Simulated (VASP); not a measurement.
Crystal: PbSe.

```
CELL_PARAMETERS angstrom
0.00000 3.08525 3.08525
3.08525 0.00000 3.08525
3.08525 3.08525 0.00000
ATOMIC_POSITIONS crystal
Pb 0.00000 0.00000 0.00000
Se 0.50000 0.50000 0.50000
```

Base run:

- Program: VASP 6.6.1
- Functional: LDA
- Potentials or basis: VASP PAW LDA potentials, release 64 (Pb_d, Se)
- Cutoff: 500 eV
- k mesh: 10 × 10 × 10
- Occupations: gaussian, width 0.01 eV
- Spin: non-collinear spin, zero start, spin-orbit coupling
- Starting moments: [[0.0, 0.0, 0.0], [0.0, 0.0, 0.0]] μB

Its results: pressure -3.3 GPa; net moment 0.00 μB per cell.

The run is repeated on the same cell with these changes: functional from LDA to PBEsol; potentials or basis from VASP PAW LDA potentials, release 64 (Pb_d, Se) to VASP PAW PBE potentials, release 64 (Pb_d, Se). What comes out?

Pressure -1.9 GPa; net moment 0.00 μB per cell.

Caveats: the cell stands under tension (at least some runs); the PAW data sets were made with another functional, which shifts forces and pressure a little (at least some runs).

Wall-clock times with 2 atoms in the input: LDA single point with spin-orbit coupling, 3.8 min; PBEsol single point with spin-orbit coupling, 4.1 min. They ran on one MPI rank of virtual AMD Turin. Launch command: `mpirun -np 1 vasp_ncl > vasp.out`. Each time covers all that its run computed. The hosts were shared, so the times are rough.
